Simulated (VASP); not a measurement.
# Sb in VASP: single point with PBE+D3(BJ)

Aim: the single point of Sb with PBE+D3(BJ).

Program: VASP 6.6.1. These are calculated values, not measurements. Logs are shortened: lines on timing, memory, paths and dates and some standing lists are left out, and cuts for length are marked.

### Step 1. The cell of the first run

The cell holds a slab with vacuum, 2 atoms: a = 4.069 Å, b = 4.069 Å, c = 26.870 Å, α = 90.00°, β = 90.00°, γ = 120.00°.

### Step 2. Single point, PBE+D3(BJ)

Input file INCAR:

```
ALGO = Normal ; DIPOL = 0.5 0.5 0.316
EDIFF = 1E-6 ; ENCUT = 400
GGA = PE ; GGA_COMPAT = False
IDIPOL = 3 ; ISIF = 2
ISMEAR = 0 ; IVDW = 12
LASPH = True ; LCHARG = False
LDIPOL = True ; LREAL = False
LWAVE = False ; NBANDS = 22
NELM = 120 ; NELMDL = -8
PREC = Accurate ; SIGMA = 0.04
```

Input file KPOINTS:

```
k-points
0
Gamma
  12 12 1
```

Input file POSCAR:

```
Sb
1.0
    4.0685005145      0.0000000000      0.0000000000
   -2.0342502572      3.5234248009      0.0000000000
    0.0000000000      0.0000000000     26.8700000000
Sb
2
Direct
    0.3333333333      0.6666666667      0.2854168360
    0.6666666667      0.3333333333      0.3468613465
```

Potentials or basis: VASP PAW PBE potentials, release 64 (Sb_d_GW).

On the command line:

```bash
cat potpaw_PBE.64/Sb_d_GW/POTCAR > POTCAR
mpirun -np 1 vasp_std > vasp.out
```

OUTCAR:

```text
EDIFF = 1E-6
   ENCUT = 400
   GGA = PE
   ISIF = 2
   ISMEAR = 0
   IVDW = 12
   LASPH = True
   LREAL = False
   NELM = 120
   NELMDL = -8
   PREC = Accurate
 IVDW          = 12

 ion  position               nearest neighbor table
   1  0.333  0.667  0.285-   2 2.87   2 2.87   2 2.87
   2  0.667  0.333  0.347-   1 2.87   1 2.87   1 2.87

  LATTYP: Found a hexagonal cell.
 ALAT       =     4.0685005145
 C/A-ratio  =     6.6043988207

  Lattice vectors:

 A1 = (   4.0685005145,   0.0000000000,   0.0000000000)
 A2 = (  -2.0342502572,   3.5234248009,   0.0000000000)
 A3 = (   0.0000000000,   0.0000000000,  26.8700000000)

Analysis of symmetry for initial positions (statically):
=====================================================================
 Subroutine PRICEL returns:
 Original cell was already a primitive cell.

 Routine SETGRP: Setting up the symmetry group for a
 hexagonal supercell.

 Subroutine GETGRP returns: Found 12 space group operations
 (whereof  6 operations were pure point group operations)
 out of a pool of 24 trial point group operations.

The static configuration has the point symmetry C_3v.
 The point group associated with its full space group is D_3d.

Analysis of symmetry for dynamics (positions and initial velocities):
=====================================================================
 Subroutine PRICEL returns:
 Original cell was already a primitive cell.

 Routine SETGRP: Setting up the symmetry group for a
 hexagonal supercell.

 Subroutine GETGRP returns: Found 12 space group operations
 (whereof  6 operations were pure point group operations)
 out of a pool of 24 trial point group operations.

The dynamic configuration has the point symmetry C_3v.
 The point group associated with its full space group is D_3d.

 Subroutine INISYM returns: Found 12 space group operations
 (whereof  6 operations are pure point group operations),
 and found     1 'primitive' translations

----------------------------------------------------------------------------------------

                                     Primitive cell

  volume of cell :     385.1829

  direct lattice vectors                    reciprocal lattice vectors
     4.068500515  0.000000000  0.000000000     0.245790801  0.141907385  0.000000000
    -2.034250257  3.523424801  0.000000000     0.000000000  0.283814770  0.000000000
     0.000000000  0.000000000 26.870000000     0.000000000  0.000000000  0.037216226

  length of vectors
     4.068500515  4.068500515 26.870000000     0.283814770  0.283814770  0.037216226

  position of ions in fractional coordinates (direct lattice)
     0.333333333  0.666666667  0.285416836
     0.666666667  0.333333333  0.346861346

  ion indices of the primitive-cell ions
   primitive index   ion index
                 1           1
                 2           2

----------------------------------------------------------------------------------------

 KPOINTS: k-points

Automatic generation of k-mesh.
 Grid dimensions read from file:
 generate k-points for:   12   12    1

 Generating k-lattice:

  Cartesian coordinates                     Fractional coordinates (reciprocal lattice)
     0.020482567  0.011825615  0.000000000     0.083333333  0.000000000  0.000000000
     0.000000000  0.023651231  0.000000000     0.000000000  0.083333333  0.000000000
     0.000000000  0.000000000  0.037216226     0.000000000  0.000000000  1.000000000

  Length of vectors
     0.023651231  0.023651231  0.037216226

  Shift w.r.t. Gamma in fractional coordinates (k-lattice)
     0.000000000  0.000000000  0.000000000

 Subroutine IBZKPT returns following result:
 ===========================================

 Found     19 irreducible k-points:

 Following reciprocal coordinates:
            Coordinates               Weight
  0.000000  0.000000  0.000000      1.000000
  0.083333  0.000000  0.000000      6.000000
  0.166667  0.000000  0.000000      6.000000
  0.250000  0.000000  0.000000      6.000000
  0.333333  0.000000  0.000000      6.000000
  0.416667  0.000000  0.000000      6.000000
[... 11 lines left out ...]
  0.333333  0.250000  0.000000     12.000000
  0.333333  0.333333  0.000000      2.000000
   k-points           NKPTS =     19   k-points in BZ     NKDIM =     19   number of bands    NBANDS=     22
   number of dos      NEDOS =    301   number of ions     NIONS =      2
   total plane-waves  NPLWV = 141120
   dimension x,y,z NGX =    28 NGY =   28 NGZ =  180
   dimension x,y,z NGXF=    56 NGYF=   56 NGZF=  360
   ions per type =               2
   NGX,Y,Z   is equivalent  to a cutoff of  11.44, 11.44, 11.14 a.u.
   NGXF,Y,Z  is equivalent  to a cutoff of  22.88, 22.88, 22.27 a.u.
 SYSTEM =  unknown system
   PREC   = accura    normal or accurate (medium, high low for compatibility)
   ISTART =      0    job   : 0-new  1-cont  2-samecut
   ICHARG =      2    charge: 1-file 2-atom 10-const
   ISPIN  =      1    spin polarized calculation?
   LNONCOLLINEAR =      F non collinear calculations
   LSORBIT =      F    spin-orbit coupling
   LASPH  =      T    aspherical Exc in radial PAW
   ENCUT  =  400.0 eV  29.40 Ry    5.42 a.u.   6.63  6.63 43.82*2*pi/ulx,y,z
   NELM   =    120;   NELMIN=  2; NELMDL= -8     # of ELM steps
   EDIFF  = 0.1E-05   stopping-criterion for ELM
   LREAL  =      F    real-space projection
   EDIFFG = 0.1E-04   stopping-criterion for IOM
   NSW    =      0    number of steps for IOM
   IBRION =     -1    ionic relax: 0-MD 1-quasi-New 2-CG
   NFREE  =      0    steps in history (QN), initial steepest desc. (CG)
   ISIF   =      2    stress and relaxation
   ISYM   =      2    0-nonsym 1-usesym 2-fastsym
   POTIM  = 0.5000    time-step for ionic-motion
   TEBEG  =    0.0;   TEEND  =   0.0 temperature during run
   PSTRESS=    0.0 pullay stress
   NELECT =      30.0000    total number of electrons
   NUPDOWN=      -1.0000    fix difference up-down
   EMIN   =  10.00;   EMAX   =-10.00  energy-range for DOS
   EFERMI =   0.00;   METHOD = LEGACY
   ISMEAR =     0;   SIGMA  =   0.04  broadening in eV -4-tet -1-fermi 0-gaus
   EFERMI_NEDOS =   21; number of points for ismear=-14 and -15
   IALGO  =     38    algorithm
   IMIX   =      4    mixing-type and parameters
     AMIX     =   0.40;   BMIX     =  1.00
     AMIX_MAG =   1.60;   BMIX_MAG =  1.00
  volume/ion in A,a.u.               =     192.59      1299.67
  Fermi-wavevector in a.u.,A,eV,Ry     =   0.699133  1.321169  6.650343  0.488786
  Thomas-Fermi vector in A             =   1.782927
   LORBIT       =      0    0 simple, 1 ext, 2 COOP (PROOUT), +10 PAW based schemes
   GGA     = PE    functional components
   LHFCALC =     F    Hartree Fock is set to
   AEXX    =    0.0000 exact exchange contribution
   IVDW    =    12    specifies the selected vdW correction
   LEPSILON=     F    determine dielectric tensor
   LRPA    =     F    only Hartree local field effects (RPA)
 non-spin polarized calculation
 Gauss-broadening in eV      SIGMA  =   0.04
  energy-cutoff  :      400.00
  volume of cell :      385.18
 maximum number of plane-waves:      7071
 NGX is ok and might be reduce to    28

 dipolmoment           0.000000      0.000000     -0.000006 electrons x Angstroem

 number of electron      29.9999982 magnetization

 dipolmoment           0.000000      0.000000      0.000000 electrons x Angstroem

 Free energy of the ion-electron system (eV)
  ---------------------------------------------------
  ext. energy  EPLUGINS =         0.00000000
  ---------------------------------------------------
  free energy    TOTEN  =        -8.14672640 eV

  energy without entropy =       -8.14672640  energy(sigma->0) =       -8.14672640

 E-fermi :  -2.9932     XC(G=0):  -2.0899

 val. band max:       -3.2131170213   @ k =   0.0000   0.0000   0.0000
 cond. band min:      -2.0339293598   @ k =   0.3333   0.0000   0.0000
 fundamental gap:      1.1791876615
 Fermi energy:        -2.9932295107

 k-point     1 :       0.0000    0.0000    0.0000
  band No.  band energies     occupation
      1     -31.8849      2.00000
      2     -31.8849      2.00000
      3     -31.8092      2.00000
      4     -31.8092      2.00000
      5     -31.7650      2.00000
      6     -31.6977      2.00000
[... 14 lines left out ...]
     21       1.6465      0.00000
     22       1.9429      0.00000

 k-point     2 :       0.0833    0.0000    0.0000
  band No.  band energies     occupation
      1     -31.8844      2.00000
      2     -31.8812      2.00000
      3     -31.8087      2.00000
      4     -31.8068      2.00000
      5     -31.7638      2.00000
      6     -31.6993      2.00000
[... 14 lines left out ...]
     21       1.7304      0.00000
     22       2.0297      0.00000

 k-point     3 :       0.1667    0.0000    0.0000
  band No.  band energies     occupation
      1     -31.8829      2.00000
      2     -31.8705      2.00000
      3     -31.8075      2.00000
      4     -31.8001      2.00000
      5     -31.7603      2.00000
      6     -31.7040      2.00000
[... 14 lines left out ...]
     21       1.9739      0.00000
     22       2.2765      0.00000
[... 351 lines left out ...]
 k-point    18 :       0.3333    0.2500    0.0000
  band No.  band energies     occupation
      1     -31.8765      2.00000
      2     -31.7954      2.00000
      3     -31.7802      2.00000
      4     -31.7621      2.00000
      5     -31.7565      2.00000
      6     -31.7284      2.00000
[... 14 lines left out ...]
     21       3.8005      0.00000
     22       4.2937      0.00000

 k-point    19 :       0.3333    0.3333    0.0000
  band No.  band energies     occupation
      1     -31.8764      2.00000
      2     -31.7786      2.00000
      3     -31.7786      2.00000
      4     -31.7785      2.00000
      5     -31.7423      2.00000
      6     -31.7423      2.00000
[... 14 lines left out ...]
     21       4.1368      0.00000
     22       4.6811      0.00000

------------------------ aborting loop because EDIFF is reached ----------------------------------------

 vacuum level on the upper side and lower side of the slab       (xc-potential included)        -0.004        -0.005

 Edisp (eV)   -0.47321

 E8    (eV) :    -0.2355

  FORCE on cell =-STRESS in cart. coord.  units (eV):
  Direction    XX          YY          ZZ          XY          YZ          ZX
  --------------------------------------------------------------------------------------
  -------------------------------------------------------------------------------------
  Total      -0.13499    -0.13499    -0.13331    -0.00000     0.00000    -0.00000
  in kB      -0.56149    -0.56149    -0.55452    -0.00000     0.00000    -0.00000
  external pressure =       -0.56 kB  Pullay stress =        0.00 kB

 VOLUME and BASIS-vectors are now :
 -----------------------------------------------------------------------------
  energy-cutoff  :      400.00
  volume of cell :      385.18
      direct lattice vectors                 reciprocal lattice vectors
     4.068500515  0.000000000  0.000000000     0.245790801  0.141907385  0.000000000
    -2.034250257  3.523424801  0.000000000     0.000000000  0.283814770  0.000000000
     0.000000000  0.000000000 26.870000000     0.000000000  0.000000000  0.037216226

 POSITION                                       TOTAL-FORCE (eV/Angst)
 -----------------------------------------------------------------------------------
     -0.00000      2.34895      7.66915         0.000000      0.000000      0.006399
      2.03425      1.17447      9.32016        -0.000000     -0.000000     -0.006399
 -----------------------------------------------------------------------------------
    total drift:                               -0.000000     -0.000000     -0.000211

  FREE ENERGIE OF THE ION-ELECTRON SYSTEM (eV)
  ---------------------------------------------------
  free  energy   TOTEN  =        -8.6199349237 eV

  energy  without entropy=       -8.6199349237  energy(sigma->0) =       -8.61993492

 vacuum level on the upper side and lower side of the slab         1.479         1.479
```

Run time: 3 min. Hardware: 1 thread of AMD EPYC 7R13 (Zen 3), shared host; peak memory 0.39 GiB.

Results:

```yaml
Free_energy: -8.6199 eV
Largest_force: 0.006 eV/Å
Band_gap_on_the_k_mesh: 1.18 eV (least direct gap 1.66 eV)
Dispersion_energy_per_atom: -0.237 eV
```

Forces in eV/Å, atoms in the order of the input:
```
Sb   0.000  0.000  0.006
Sb   0.000  0.000 -0.006
```

Levels at points of the mesh, in eV from the valence-band top:
| k point | band 11 | band 12 | band 13 | band 14 | band 15 | band 16 | band 17 | band 18 | band 19 | band 20 |
| --- | --- | --- | --- | --- | --- | --- | --- | --- | --- | --- |
| (0.00, 0.00, 0.00) | -11.49 | -6.49 | -0.81 | 0.00 | 0.00 | 1.66 | 2.78 | 2.78 | 4.16 | 4.41 |
| (0.50, 0.00, 0.00) | -9.49 | -7.89 | -3.13 | -1.64 | -1.62 | 1.59 | 2.28 | 3.49 | 4.95 | 6.75 |

Caveat: spin-orbit coupling is left out, which moves the levels of the heavy elements.
